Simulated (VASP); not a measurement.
Here is a VASP 6.6.1 calculation.

INCAR

```
SYSTEM = C
PREC = Accurate
ENCUT = 520
EDIFF = 1E-6
ISMEAR = 0
SIGMA = 0.04
LREAL = .False.
LASPH = .True.
NELM = 120
ALGO = Normal
ISIF = 2
LWAVE = .False.
LCHARG = .True.
LDIPOL = .True.
IDIPOL = 3
DIPOL = 0.5 0.5 0.684
LELF = .True.
LVHAR = .True.
LVACPOTAV = .True.
NBANDS = 11
GGA_COMPAT = .False.
NELMDL = -8
```

Contents of KPOINTS:

```
regular mesh
0
Gamma
  15 15 1
  0 0 0
```

The input POSCAR:

```
C
1.0
    2.4444568706      0.0000000000      0.0000000000
   -1.2222284353      2.1169617484      0.0000000000
    0.0000000000      0.0000000000     20.7621810887
C
2
Direct
    1.0000000000      0.0000000000      0.6837258248
    0.3333333333      0.6666666667      0.6836548567
```

Potentials or basis: VASP PAW LDA potentials, release 64 (C).

Command:

```bash
$ cat potpaw_LDA.64/C/POTCAR > POTCAR
$ mpirun -np 1 vasp_std > vasp.out
```

(1) Predict the band gap on the k mesh.

(2) Predict the largest force.

## Answers

(1) zero (filled and empty bands touch).

(2) 0.026 eV/Å.

Run time: the LDA single point behind this (2 atoms in its input) took 47 s on one MPI rank of Intel Xeon 8259CL. The host was shared with other jobs.
